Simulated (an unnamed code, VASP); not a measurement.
# Two plane-wave programs on NaS3

```
Na S
1.0
     4.92093    0.00000    0.00000
    -2.46046    4.26165    0.00000
     0.00000    0.00000    4.73000
Na S
1 3
Direct
  0.00000 0.00000 0.50000
  0.50000 0.00000 0.50000
  0.00000 0.50000 0.50000
  0.50000 0.50000 0.50000
```

Alike in both runs: task relaxation of cell and atoms; functional PBE; k mesh 6 × 6 × 4; occupations gaussian, width 0.1 eV; no spin polarisation.

|  | VASP | unnamed code |
| --- | --- | --- |
| version | VASP 6.6.1 | unnamed code |
| potentials or method | VASP PAW PBE potentials, release 64 (Na_pv, S) | scalar-relativistic, plane waves, PAW |
| plane-wave cutoff (eV) | 600 | 420 |
| valence electrons in the cell | 25 | 27 |

|  | VASP | unnamed code | unnamed code less VASP |
| --- | --- | --- | --- |
| gap on the k mesh at the Fermi level, each at its own relaxed structure (eV) | none | none | - |
| relaxed volume (Å³/atom) | 27.86 | 28.44 | +0.580 |
| relaxed length of the cell vector where the two differ most in proportion (Å) | 4.735 | 4.828 | +0.0932 |

A gap of «none» marks a metal or a gap that the smearing closes. VASP's potentials hold 25 valence electrons a cell and the unnamed code's 27, so a difference there can come from the potentials and not from the codes.

Wall times: PBE cell relaxation in the unnamed code, 11 s on one thread of Arm Neoverse V2. The times give a sense of scale, and aren't a controlled comparison. The hosts were shared with other jobs. The unnamed code was a development build.
